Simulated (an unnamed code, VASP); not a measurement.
One calculation of Ge, two programs

The input INCAR:

```
  PREC = Accurate
  ENCUT = 520
  EDIFF = 1E-7
  ISMEAR = 0
  SIGMA = 0.1
  LREAL = F
  LASPH = T
  NELM = 60
  ALGO = Normal
  ISIF = 2
  LWAVE = F
  LCHARG = F
  LDIPOL = T
  IDIPOL = 3
  DIPOL = 0.5 0.5 0.377
  GGA = PE
  IVDW = 12
  NBANDS = 36
```

File KPOINTS:

```
regular mesh
0
Gamma
  9 9 1
```

File POSCAR:

```
Ge
1.0
    4.0226895311      0.0000000000      0.0000000000
   -2.0113447656      3.4837513255      0.0000000000
    0.0000000000      0.0000000000     18.8685220517
Ge
4
Direct
    0.3333333333      0.6666666667      0.2747571332
    0.6666666667      0.3333333333      0.2384924472
    0.6666666667      1.2222222222      0.5150653573
    1.0000000000      0.8888888889      0.4788006714
```

Input for the unnamed code:

```yaml
crystal:
  lattice:
    - [4.0226895311, 0.0, 0.0]
    - [-2.0113447656, 3.4837513255, 0.0]
    - [0.0, 0.0, 18.8685220517]
  atoms:
    - { symbol: Ge, position: [0.3333333333, 0.6666666667, 0.2747571332] }
    - { symbol: Ge, position: [0.6666666667, 0.3333333333, 0.2384924472] }
    - { symbol: Ge, position: [0.6666666667, 1.2222222222, 0.5150653573] }
    - { symbol: Ge, position: [1.0, 0.8888888889, 0.4788006714] }
basis:
  ecutwfc: 420
kpoints:
  mp_grid: { grid: [9, 9, 1] }
hamiltonian:
  xc: pbe
  pseudopotentials: { kind: paw, paw: { folder: soft_1 } }
  dispersion: d3bj
scf:
  occupations: { method: gaussian, width: 0.1 }
output:
  forces: true
  eigenvalues: true
efield:
  axis: 3
  dipole_correction: true
  ramp_width: 0.04
```

Alike in both runs: task single point; functional PBE; dispersion D3(BJ); k mesh 9 × 9 × 1; occupations gaussian, width 0.1 eV; no spin polarisation.

|  | VASP | unnamed code |
| --- | --- | --- |
| version | VASP 6.6.1 | unnamed code |
| potentials or method | VASP PAW PBE potentials, release 64 (Ge_d) | scalar-relativistic, plane waves, PAW |
| plane-wave cutoff (eV) | 520 | 420 |
| valence electrons in the cell | 56 | 56 |

```csv
,VASP,unnamed code,unnamed code less VASP
gap on the k mesh at the Fermi level (eV),0.23,0.23,0.000
least direct gap on the mesh (eV),0.23,0.23,0.000
rms of the force components (eV/Å),0.056,0.057,+0.0004
```

Atom by atom the forces differ by 0.001 eV/Å (rms over components).

How long it took:

|  | unnamed code | VASP |
| --- | --- | --- |
| wall time | 28 s | not given |
| run on | 1 thread | 1 core |
| processor | Arm Neoverse V1 | Intel Xeon 6975P-C (Granite Rapids) |
| launch command | `dft run input.yaml --threads 1 --pin off --max-ram 3072MiB --backend cpu --events-out ev --progress --plain --runs-dir out` | `mpirun -np 1 vasp_std > vasp.out` |

Each run was timed once on a host shared with other jobs, which can slow it. A run may also have computed things that aren't shown. The unnamed code was a development build. These times show the scale of the cost.
